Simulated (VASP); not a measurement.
# Ti3Sn (P1) in VASP: further runs

Ti3Sn is run at these levels: LDA; tasks: single point.

All numbers are computed with VASP 6.6.1; they aren't measurements. Logs are shortened: lines on timing, memory, paths and dates and some standing lists are left out, and cuts for length are marked.

## 1. The cell of the first run

The typed cell holds 4 atoms: a = 4.157 Å, b = 4.157 Å, c = 4.157 Å, α = 90.00°, β = 90.00°, γ = 90.00°.

## 2. Single point, LDA

The input, INCAR:

```
  PREC = Accurate
  ENCUT = 520
  EDIFF = 1E-6
  ISMEAR = -1
  SIGMA = 0.05
  LREAL = False
  LASPH = True
  NELM = 80
  ALGO = Normal
  ISIF = 2
  LWAVE = False
  LCHARG = False
  GGA = CA
  NBANDS = 33
```

The input, KPOINTS:

```
regular mesh
0
Gamma
  4 4 4
```

The input, POSCAR:

```
Ti3Sn
1.0
    4.1569290000      0.0000000000      0.0000000000
    0.0000000000      4.1569290000      0.0000000000
    0.0000000000      0.0000000000      4.1569290000
Ti Sn
3 1
Direct
    0.4947125047      0.5117191963      0.0042939895
    0.4858244192     -0.0396772665      0.5153075057
    0.0179430921      0.4775438912      0.5261356862
   -0.0071304464      0.0396271189      0.0110482107
```

Potentials or basis: VASP PAW LDA potentials, release 64 (Ti_sv, Sn_d).

Run with:

```
> cat potpaw_LDA.64/Ti_sv/POTCAR potpaw_LDA.64/Sn_d/POTCAR > POTCAR
> mpirun -np 1 vasp_std > vasp.out
```

OUTCAR:

```text
PREC = Accurate
   ENCUT = 520
   EDIFF = 1E-6
   ISMEAR = -1
   LREAL = False
   LASPH = True
   NELM = 80
   ISIF = 2
   GGA = CA

 ion  position               nearest neighbor table
   1  0.495  0.512  0.004-   2 2.76   3 2.81   2 2.83   4 2.85   4 2.86   4 3.02   4 3.03
   2  0.486  0.960  0.515-   1 2.76   3 2.80   1 2.83   3 2.90   4 2.92   4 2.95   4 2.97   4 2.99

   3  0.018  0.478  0.526-   4 2.72   2 2.80   1 2.81   4 2.81   2 2.90   4 3.09   4 3.17
   4  0.993  0.040  0.011-   3 2.72   3 2.81   1 2.85   1 2.86   2 2.92   2 2.95   2 2.97   2 2.99
                             1 3.02   1 3.03   3 3.09   3 3.17

  LATTYP: Found a simple cubic cell.
 ALAT       =     4.1569290000

  Lattice vectors:

 A1 = (   4.1569290000,   0.0000000000,   0.0000000000)
 A2 = (   0.0000000000,   4.1569290000,   0.0000000000)
 A3 = (   0.0000000000,   0.0000000000,   4.1569290000)

Analysis of symmetry for initial positions (statically):
=====================================================================
 Subroutine PRICEL returns:
 Original cell was already a primitive cell.

 Routine SETGRP: Setting up the symmetry group for a
 simple cubic supercell.

 Subroutine GETGRP returns: Found  1 space group operations
 (whereof  1 operations were pure point group operations)
 out of a pool of 48 trial point group operations.

The static configuration has the point symmetry C_1 .

Analysis of symmetry for dynamics (positions and initial velocities):
=====================================================================
 Subroutine PRICEL returns:
 Original cell was already a primitive cell.

 Routine SETGRP: Setting up the symmetry group for a
 simple cubic supercell.

 Subroutine GETGRP returns: Found  1 space group operations
 (whereof  1 operations were pure point group operations)
 out of a pool of 48 trial point group operations.

The dynamic configuration has the point symmetry C_1 .

 Subroutine INISYM returns: Found  1 space group operations
 (whereof  1 operations are pure point group operations),
 and found     1 'primitive' translations

----------------------------------------------------------------------------------------

                                     Primitive cell

  volume of cell :      71.8320

  direct lattice vectors                    reciprocal lattice vectors
     4.156929000  0.000000000  0.000000000     0.240562203  0.000000000  0.000000000
     0.000000000  4.156929000  0.000000000     0.000000000  0.240562203  0.000000000
     0.000000000  0.000000000  4.156929000     0.000000000  0.000000000  0.240562203

  length of vectors
     4.156929000  4.156929000  4.156929000     0.240562203  0.240562203  0.240562203

  position of ions in fractional coordinates (direct lattice)
     0.494712505  0.511719196  0.004293989
     0.485824419  0.960322733  0.515307506
     0.017943092  0.477543891  0.526135686
     0.992869554  0.039627119  0.011048211

  ion indices of the primitive-cell ions
   primitive index   ion index
                 1           1
                 2           2
                 3           3
                 4           4

----------------------------------------------------------------------------------------

 KPOINTS: regular mesh

Automatic generation of k-mesh.
 Grid dimensions read from file:
 generate k-points for:    4    4    4

 Generating k-lattice:

  Cartesian coordinates                     Fractional coordinates (reciprocal lattice)
     0.060140551  0.000000000  0.000000000     0.250000000  0.000000000  0.000000000
     0.000000000  0.060140551  0.000000000     0.000000000  0.250000000  0.000000000
     0.000000000  0.000000000  0.060140551     0.000000000  0.000000000  0.250000000

  Length of vectors
     0.060140551  0.060140551  0.060140551

  Shift w.r.t. Gamma in fractional coordinates (k-lattice)
     0.000000000  0.000000000  0.000000000

 Subroutine IBZKPT returns following result:
 ===========================================

 Found     36 irreducible k-points:

 Following reciprocal coordinates:
            Coordinates               Weight
  0.000000  0.000000  0.000000      1.000000
  0.250000  0.000000  0.000000      2.000000
  0.000000  0.250000  0.000000      2.000000
  0.000000  0.000000  0.250000      2.000000
  0.500000  0.000000  0.000000      1.000000
  0.000000  0.500000  0.000000      1.000000
[... 16 lines left out ...]
  0.250000  0.250000  0.250000      2.000000
 -0.250000  0.250000  0.250000      2.000000
 [... further k-points ...]
   k-points           NKPTS =     36   k-points in BZ     NKDIM =     36   number of bands    NBANDS=     33
   number of dos      NEDOS =    301   number of ions     NIONS =      4
   total plane-waves  NPLWV =  32768
   dimension x,y,z NGX =    32 NGY =   32 NGZ =   32
   dimension x,y,z NGXF=    64 NGYF=   64 NGZF=   64
   ions per type =               3   1
   NGX,Y,Z   is equivalent  to a cutoff of  12.80, 12.80, 12.80 a.u.
   NGXF,Y,Z  is equivalent  to a cutoff of  25.60, 25.60, 25.60 a.u.
 SYSTEM =  unknown system
   PREC   = accura    normal or accurate (medium, high low for compatibility)
   ISTART =      0    job   : 0-new  1-cont  2-samecut
   ICHARG =      2    charge: 1-file 2-atom 10-const
   ISPIN  =      1    spin polarized calculation?
   LNONCOLLINEAR =      F non collinear calculations
   LSORBIT =      F    spin-orbit coupling
   LASPH  =      T    aspherical Exc in radial PAW
   ENCUT  =  520.0 eV  38.22 Ry    6.18 a.u.   7.73  7.73  7.73*2*pi/ulx,y,z
   NELM   =     80;   NELMIN=  2; NELMDL= -5     # of ELM steps
   EDIFF  = 0.1E-05   stopping-criterion for ELM
   LREAL  =      F    real-space projection
   EDIFFG = 0.1E-04   stopping-criterion for IOM
   NSW    =      0    number of steps for IOM
   IBRION =     -1    ionic relax: 0-MD 1-quasi-New 2-CG
   NFREE  =      0    steps in history (QN), initial steepest desc. (CG)
   ISIF   =      2    stress and relaxation
   ISYM   =      2    0-nonsym 1-usesym 2-fastsym
   POTIM  = 0.5000    time-step for ionic-motion
   TEBEG  =    0.0;   TEEND  =   0.0 temperature during run
   PSTRESS=    0.0 pullay stress
   NELECT =      50.0000    total number of electrons
   NUPDOWN=      -1.0000    fix difference up-down
   EMIN   =  10.00;   EMAX   =-10.00  energy-range for DOS
   EFERMI =   0.00;   METHOD = LEGACY
   ISMEAR =    -1;   SIGMA  =   0.05  broadening in eV -4-tet -1-fermi 0-gaus
   EFERMI_NEDOS =   21; number of points for ismear=-14 and -15
   IALGO  =     38    algorithm
   IMIX   =      4    mixing-type and parameters
     AMIX     =   0.40;   BMIX     =  1.00
     AMIX_MAG =   1.60;   BMIX_MAG =  1.00
  volume/ion in A,a.u.               =      17.96       121.19
  Fermi-wavevector in a.u.,A,eV,Ry     =   1.450860  2.741728 28.640199  2.104995
  Thomas-Fermi vector in A             =   2.568424
   LORBIT       =      0    0 simple, 1 ext, 2 COOP (PROOUT), +10 PAW based schemes
   GGA     = CA    functional components
   LHFCALC =     F    Hartree Fock is set to
   AEXX    =    0.0000 exact exchange contribution
   IVDW    =     0    specifies the selected vdW correction
   LEPSILON=     F    determine dielectric tensor
   LRPA    =     F    only Hartree local field effects (RPA)
 non-spin polarized calculation
  energy-cutoff  :      520.00
  volume of cell :       71.83
 maximum number of plane-waves:      1956
 NGX is ok and might be reduce to    32
   NGX = 15   NGY = 15   NGZ = 15

 number of electron      50.0000010 magnetization

 Free energy of the ion-electron system (eV)
  ---------------------------------------------------
  ext. energy  EPLUGINS =         0.00000000
  ---------------------------------------------------
  free energy    TOTEN  =       -31.06848492 eV

  energy without entropy =      -31.02682599  energy(sigma->0) =      -31.04765546

 E-fermi :   9.1198     XC(G=0): -11.8818

 val. band max:        9.1158559746   @ k =   0.5000   0.5000   0.2500
 cond. band min:       9.1226571123   @ k =   0.5000   0.2500   0.5000
 fundamental gap:      0.0068011377
 Fermi energy:         9.1198490500

 k-point     1 :       0.0000    0.0000    0.0000
  band No.  band energies     occupation
      1     -46.9725      2.00000
      2     -46.8523      2.00000
      3     -46.8408      2.00000
      4     -23.8026      2.00000
      5     -23.7867      2.00000
      6     -23.7756      2.00000
[... 25 lines left out ...]
     32      11.9290      0.00000
     33      12.3048      0.00000

 k-point     2 :       0.2500    0.0000    0.0000
  band No.  band energies     occupation
      1     -46.9589      2.00000
      2     -46.8641      2.00000
      3     -46.8422      2.00000
      4     -23.7756      2.00000
      5     -23.7570      2.00000
      6     -23.7382      2.00000
[... 25 lines left out ...]
     32      11.6980      0.00000
     33      11.9466      0.00000

 k-point     3 :       0.0000    0.2500    0.0000
  band No.  band energies     occupation
      1     -46.9593      2.00000
      2     -46.8593      2.00000
      3     -46.8467      2.00000
      4     -23.7749      2.00000
      5     -23.7566      2.00000
      6     -23.7439      2.00000
[... 25 lines left out ...]
     32      11.7509      0.00000
     33      11.8895      0.00000

 k-point     4 :       0.0000    0.0000    0.2500
  band No.  band energies     occupation
      1     -46.9564      2.00000
      2     -46.8663      2.00000
      3     -46.8426      2.00000
      4     -23.7768      2.00000
      5     -23.7541      2.00000
      6     -23.7434      2.00000
[... 673 lines left out ...]
     32      10.8448      0.00000
     33      11.1751      0.00000

 k-point    23 :       0.2500    0.2500    0.2500
  band No.  band energies     occupation
      1     -46.9345      2.00000
      2     -46.8720      2.00000
      3     -46.8580      2.00000
      4     -23.8062      2.00000
      5     -23.7546      2.00000
      6     -23.7382      2.00000
[... 25 lines left out ...]
     32      11.2943      0.00000
     33      11.3683      0.00000

 k-point    24 :      -0.2500    0.2500    0.2500
  band No.  band energies     occupation
      1     -46.9344      2.00000
      2     -46.8736      2.00000
      3     -46.8564      2.00000
      4     -23.8212      2.00000
      5     -23.7461      2.00000
      6     -23.7406      2.00000
[... 25 lines left out ...]
     32      11.1747      0.00000
     33      11.4067      0.00000

 [... further k-points ...]

------------------------ aborting loop because EDIFF is reached ----------------------------------------

  FORCE on cell =-STRESS in cart. coord.  units (eV):
  Direction    XX          YY          ZZ          XY          YZ          ZX
  --------------------------------------------------------------------------------------
  -------------------------------------------------------------------------------------
  Total       -3.1821433     -2.4141451     -2.0533870      0.1780256     -0.4979911      0.0276237
  in kB      -70.9761583    -53.8463337    -45.7997995      3.9707749    -11.1074503      0.6161336
  external PRESSURE =     -56.8740972 kB  Pullay stress =       0.0000000 kB

 VOLUME and BASIS-vectors are now :
 -----------------------------------------------------------------------------
  energy-cutoff  :      520.00
  volume of cell :       71.83
      direct lattice vectors                 reciprocal lattice vectors
     4.156929000  0.000000000  0.000000000     0.240562203  0.000000000  0.000000000
     0.000000000  4.156929000  0.000000000     0.000000000  0.240562203  0.000000000
     0.000000000  0.000000000  4.156929000     0.000000000  0.000000000  0.240562203

 POSITION                                       TOTAL-FORCE (eV/Angst)
 -----------------------------------------------------------------------------------
      2.05648      2.12718      0.01785        -0.007908     -0.231500      0.241679
      2.01954      3.99199      2.14210         0.370072      0.858569     -0.026356
      0.07459      1.98512      2.18711        -0.415180      1.113085     -0.516814
      4.12729      0.16473      0.04593         0.053016     -1.740153      0.301491
 -----------------------------------------------------------------------------------
    total drift:                               -0.000210      0.000184     -0.000160

  FREE ENERGIE OF THE ION-ELECTRON SYSTEM (eV)
  ---------------------------------------------------
  free  energy   TOTEN  =       -31.0684849241 eV

  energy  without entropy=      -31.0268259911  energy(sigma->0) =      -31.04765546
```

Run time: 2.1 min. Hardware: 1 thread of Intel Xeon 8259CL, shared host; peak memory 0.2 GiB.

What came out:

```
Free energy            : -31.0685 eV
Pressure               : -5.7 GPa
Largest force          : 1.767 eV/Å
Band gap on the k mesh : zero (bands 25 and 26 overlap by 0.66 eV)
```

Forces on the atoms (eV/Å):
```
Ti  -0.008 -0.232  0.242
Ti   0.370  0.859 -0.026
Ti  -0.415  1.113 -0.517
Sn   0.053 -1.740  0.301
```

Stress tensor (GPa, compression positive):
```
-7.10  0.40  0.06
 0.40 -5.38 -1.11
 0.06 -1.11 -4.58
```

Caveat: the k points lie up to 0.38 Å⁻¹ apart, too coarse for converged energies and pressures of a metal; spin-orbit coupling is left out, which moves the levels of the heavy elements; forces of over 1 eV/Å act on the atoms, so gaps and moduli don't describe the material at rest.

## 3. Single point, LDA

The input, INCAR:

```
SYSTEM = Ti3Sn
PREC = Accurate ; ENCUT = 520
EDIFF = 1E-6 ; ISMEAR = -1
SIGMA = 0.05 ; LREAL = .FALSE.
LASPH = .TRUE. ; NELM = 60
ALGO = Normal ; ISIF = 2
LWAVE = .FALSE. ; LCHARG = .FALSE.
GGA = CA ; NBANDS = 33
```

The input, KPOINTS:

```
regular mesh
0
G
  4 4 4
  0 0 0
```

The input, POSCAR:

```
Ti3Sn
1.0
    4.1569290000      0.0000000000      0.0000000000
    0.0000000000      4.1569290000      0.0000000000
    0.0000000000      0.0000000000      4.1569290000
Ti Sn
3 1
Direct
    0.4946564312      0.5105892223      0.0055018503
    0.4876799478     -0.0354036021      0.5151768633
    0.0159014528      0.4832398470      0.5234386688
   -0.0068882007      0.0307875717      0.0126679515
```

Potentials or basis: VASP PAW LDA potentials, release 64 (Ti_sv, Sn_d).

Run with:

```
> cat potpaw_LDA.64/Ti_sv/POTCAR potpaw_LDA.64/Sn_d/POTCAR > POTCAR
> mpirun -np 1 vasp_std > vasp.out
```

It took 2.1 min on 1 thread of Intel Xeon 8259CL, shared host; peak memory 0.2 GiB.

It converged, with:

- Free energy: -31.1768 eV
- Pressure: -6.3 GPa
- Largest force: 1.345 eV/Å
- Band gap on the k mesh: zero (bands 25 and 26 overlap by 0.71 eV)

Forces on the atoms (eV/Å):
```
Ti   0.006 -0.239  0.205
Ti   0.307  0.748 -0.016
Ti  -0.379  0.823 -0.361
Sn   0.066 -1.332  0.172
```

Stress tensor (GPa, compression positive):
```
-7.23  0.33  0.07
 0.33 -6.02 -0.66
 0.07 -0.66 -5.67
```

Levels at points of the mesh, in eV from the Fermi level:
| k point | band 23 | band 24 | band 25 | band 26 | band 27 | band 28 |
| --- | --- | --- | --- | --- | --- | --- |
| (0.00, 0.00, 0.00) | -1.15 | -1.10 | -0.27 | -0.27 | -0.21 | 1.45 |
| (0.50, 0.00, 0.00) | -0.68 | -0.50 | 0.32 | 0.36 | 0.54 | 0.76 |
| (0.00, 0.50, 0.00) | -0.71 | -0.49 | 0.29 | 0.34 | 0.53 | 0.87 |
| (0.00, 0.00, 0.50) | -0.69 | -0.54 | 0.30 | 0.36 | 0.63 | 0.74 |
| (0.50, 0.50, 0.00) | -0.45 | -0.40 | -0.36 | 0.51 | 0.55 | 1.09 |
| (0.00, 0.50, 0.50) | -0.46 | -0.39 | -0.34 | 0.53 | 0.59 | 1.19 |
| (0.50, 0.00, 0.50) | -0.44 | -0.42 | -0.40 | 0.57 | 0.59 | 1.21 |
| (0.50, 0.50, 0.50) | -1.81 | -1.71 | 0.45 | 0.46 | 0.51 | 0.76 |

Caveat: the k points lie up to 0.38 Å⁻¹ apart, too coarse for converged energies and pressures of a metal; spin-orbit coupling is left out, which moves the levels of the heavy elements; forces of over 1 eV/Å act on the atoms, so gaps and moduli don't describe the material at rest.

## 4. Single point, LDA

The input, INCAR:

```
ALGO = Normal
EDIFF = 1E-6
ENCUT = 520
GGA = CA
ISIF = 2
ISMEAR = -1
LASPH = T
LCHARG = F
LREAL = F
LWAVE = F
NBANDS = 33
NELM = 100
PREC = Accurate
SIGMA = 0.05
```

The input, KPOINTS:

```
k-points
0
Gamma
  4 4 4
```

The input, POSCAR:

```
Ti3Sn
1.0
    4.1569290000      0.0000000000      0.0000000000
    0.0000000000      4.1569290000      0.0000000000
    0.0000000000      0.0000000000      4.1569290000
Ti Sn
3 1
Direct
    0.4946239301      0.5088328853      0.0072150342
    0.4902869620     -0.0292686179      0.5150119763
    0.0129050955      0.4908687143      0.5199125830
   -0.0064662877      0.0187802084      0.0146456763
```

Run with:

```
> cat potpaw_LDA.64/Ti_sv/POTCAR potpaw_LDA.64/Sn_d/POTCAR > POTCAR
> mpirun -np 1 vasp_std > vasp.out
```

Wall time 2 min (1 thread of Intel Xeon 8259CL, shared host); peak memory 0.2 GiB.

It converged, with:

| Quantity | Value |
| --- | --- |
| Free energy | -31.2823 eV |
| Pressure | -7.0 GPa |
| Largest force | 0.802 eV/Å |
| Band gap on the k mesh | zero (bands 25 and 26 overlap by 0.77 eV) |

Forces in eV/Å, atoms in the order of the input:
```
Ti   0.027 -0.241  0.158
Ti   0.217  0.592 -0.005
Ti  -0.320  0.447 -0.193
Sn   0.076 -0.798  0.040
```

Stress tensor (GPa, compression positive):
```
-7.37  0.23  0.06
 0.23 -6.74 -0.26
 0.06 -0.26 -6.76
```

Levels at points of the mesh, in eV from the Fermi level:
| k point | band 22 | band 23 | band 24 | band 25 | band 26 | band 27 | band 28 | band 29 |
| --- | --- | --- | --- | --- | --- | --- | --- | --- |
| (0.00, 0.00, 0.00) | -1.13 | -1.11 | -1.10 | -0.32 | -0.31 | -0.29 | 1.47 | 1.50 |
| (0.50, 0.00, 0.00) | -1.81 | -0.67 | -0.51 | 0.33 | 0.37 | 0.56 | 0.80 | 1.42 |
| (0.00, 0.50, 0.00) | -1.82 | -0.70 | -0.50 | 0.32 | 0.36 | 0.53 | 0.86 | 1.47 |
| (0.00, 0.00, 0.50) | -1.81 | -0.68 | -0.51 | 0.31 | 0.37 | 0.64 | 0.78 | 1.31 |
| (0.50, 0.50, 0.00) | -1.48 | -0.44 | -0.38 | -0.35 | 0.53 | 0.56 | 1.13 | 1.30 |
| (0.00, 0.50, 0.50) | -1.48 | -0.45 | -0.37 | -0.35 | 0.54 | 0.58 | 1.22 | 1.25 |
| (0.50, 0.00, 0.50) | -1.48 | -0.44 | -0.41 | -0.39 | 0.58 | 0.59 | 1.24 | 1.25 |
| (0.50, 0.50, 0.50) | -1.91 | -1.87 | -1.81 | 0.46 | 0.47 | 0.50 | 0.75 | 1.49 |

Caveat: the k points lie up to 0.38 Å⁻¹ apart, too coarse for converged energies and pressures of a metal; spin-orbit coupling is left out, which moves the levels of the heavy elements.

## 5. The runs side by side

| cell | gap on the mesh (eV) | pressure (GPa) | largest force (eV/Å) |
| --- | --- | --- | --- |
| as given, atomic positions A | none | -5.7 | 1.77 |
| as given, atomic positions B | none | -6.3 | 1.34 |
| as given, atomic positions C | none | -7.0 | 0.80 |

Alike in all rows: task single point; level LDA; potentials or basis VASP PAW LDA potentials, release 64 (Ti_sv, Sn_d); no spin polarisation; k mesh 4 × 4 × 4; cutoff (eV) 520; smearing fermi-dirac 0.05 eV.

Caveats: all runs use coarse meshes; spin-orbit coupling is left out, which moves the levels of the heavy elements; forces of over 1 eV/Å act on the atoms, so gaps and moduli don't describe the material at rest (at least some runs).

Total energies depend on the potentials used, so only differences within one code and one set of settings carry meaning.
